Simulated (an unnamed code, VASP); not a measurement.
**Cs2Cl: VASP beside the unnamed code**

```
Cs Cl
1.0
     4.51462    0.00000    0.00000
     0.00000    4.51462    0.00000
     0.00000    0.00000   15.98686
Cs Cl
4 2
Direct
  0.00000 0.00000 0.22690
  0.00000 0.00000 0.77310
  0.00000 0.00000 0.50000
  0.50000 0.50000 0.00000
  0.50000 0.50000 0.35918
  0.50000 0.50000 0.64082
```

Alike in both runs: task single point; functional PBEsol; k mesh 8 × 8 × 4; occupations gaussian, width 0.1 eV; no spin polarisation.

|  | VASP | unnamed code |
| --- | --- | --- |
| version | VASP 6.6.1 | unnamed code |
| potentials or method | VASP PAW PBE potentials, release 64 (Cs_sv, Cl) | scalar-relativistic, plane waves, PAW |
| plane-wave cutoff (eV) | 520 | 420 |
| valence electrons in the cell | 50 | 50 |

```tsv
	VASP	unnamed code	unnamed code less VASP
gap on the k mesh at the Fermi level (eV)	none	none	-
pressure (GPa)	-0.5	-0.5	+0.01
traceless stress, the component that is largest in VASP (GPa)	0.17	0.17	+0.001
rms of the force components (eV/Å)	0.172	0.173	+0.0010
```

VASP's potentials were made for PBE, not for PBEsol. Atom by atom the forces differ by 0.001 eV/Å (rms over components). A gap of «none» marks a metal or a gap that the smearing closes.

Neither program's run includes spin-orbit coupling.
